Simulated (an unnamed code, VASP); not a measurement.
**One calculation of TiCo3, two programs**

```
CELL_PARAMETERS angstrom
3.65911 0.07543 -0.00529
0.07543 3.64565 -0.00241
-0.00529 -0.00241 3.59967
ATOMIC_POSITIONS crystal
Ti 0.00760 0.97624 0.98078
Co 0.02986 0.49171 0.50333
Co 0.49017 0.02683 0.55252
Co 0.48901 0.56010 0.04953
```

Change from the starting cell: kmesh displaced: [2, 2, 2] Gamma-centred.

Alike in both runs: task single point; functional r2SCAN; k mesh 2 × 2 × 2; occupations gaussian, width 0.1 eV; collinear spin.

|  | VASP | unnamed code |
| --- | --- | --- |
| version | VASP 6.6.1 | unnamed code |
| potentials or method | VASP PAW PBE potentials, release 64 (Ti_sv, Co), cutoff 520 eV | scalar-relativistic, plane waves, PAW |
| valence electrons in the cell | 39 | 63 |

|  | VASP | unnamed code | unnamed code less VASP |
| --- | --- | --- | --- |
| gap on the k mesh at the Fermi level (eV) | none | none | - |
| pressure (GPa) | -2.0 | -2.5 | -0.43 |
| traceless stress, the component that is largest in VASP (GPa) | -2.62 | -2.63 | -0.007 |
| rms of the force components (eV/Å) | 0.855 | 0.842 | -0.0133 |
| net moment per atom (μB) | 0.63 | 0.63 | 0.000 |
| size of the moment on the site where the two differ most (μB) | 0.70 | 0.56 | -0.145 |

VASP's potentials were made for PBE, not for r2SCAN. Site moments also hang on the region over which each program counts them. Atom by atom the forces differ by 0.024 eV/Å (rms over components). A gap of «none» marks a metal or a gap that the smearing closes. VASP's potentials hold 39 valence electrons a cell and the unnamed code's 63, so a difference there can come from the potentials and not from the codes. The unnamed code's warnings: stability check not made.

The k mesh is coarse, so the values compare programs but aren't converged.

Run times:

- unnamed code: 29 s of wall time on 1 thread of a virtual AMD Turin (Zen 5), started by `dft run input.yaml --threads 1 --pin off --max-ram 2560MiB --backend cpu --events-out ev --progress --plain --runs-dir out`.

Each time is that of a single run on a host shared with other jobs, which can slow it. A run may also have computed things that aren't shown. The unnamed code was a development build. These times show the scale of the cost.
